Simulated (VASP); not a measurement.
Ca2C, 3 atoms in the cell. Symmetry: Immm, No. 71, orthorhombic system. Conventional cell: a = 4.369 Å, b = 4.480 Å, c = 6.257 Å, α = 90.00°, β = 90.00°, γ = 90.00°. Within 3.5 Å of C (site symmetry mmm) lie 8 Ca at 2.69 to 2.73 Å. Ca (site symmetry mm2) has 4 C at 2.69 to 2.73 Å and 6 Ca at 3.13 Å within 3.5 Å.  This cell differs from its parent crystal: shear xy strain +2.5%.

- Program: VASP 6.6.1
- Task: single point
- Functional: r2SCAN
- Potentials or basis: VASP PAW PBE potentials, release 64 (C, Ca_sv)
- Cutoff: 520 eV
- k mesh: 8 × 8 × 8
- Occupations: gaussian, width 0.01 eV
- Spin: no spin polarisation
- Dipole correction: no
- Further INCAR settings: ALGO = Normal; EDIFF = 1e-06; NBANDS = 19

Potentials or basis: VASP PAW PBE potentials, release 64 (C, Ca_sv).

Launch:

```bash
$ cat potpaw_PBE.64/C/POTCAR potpaw_PBE.64/Ca_sv/POTCAR > POTCAR
$ cp INCAR.step1 INCAR
$ mpirun -np 1 vasp_std > vasp.out
$ cp INCAR.step2 INCAR
$ mpirun -np 1 vasp_std > vasp.out
```

Hardware: 1 thread of AMD EPYC 7R43 64-Core Processor (Zen 3), on a shared host.

Q: Estimate the wall time of this run.

A: Wall time 17 min on 1 thread of AMD EPYC 7R43 64-Core Processor (Zen 3), with other jobs on the host, peak memory 0.25 GiB. Counts: k points 95.
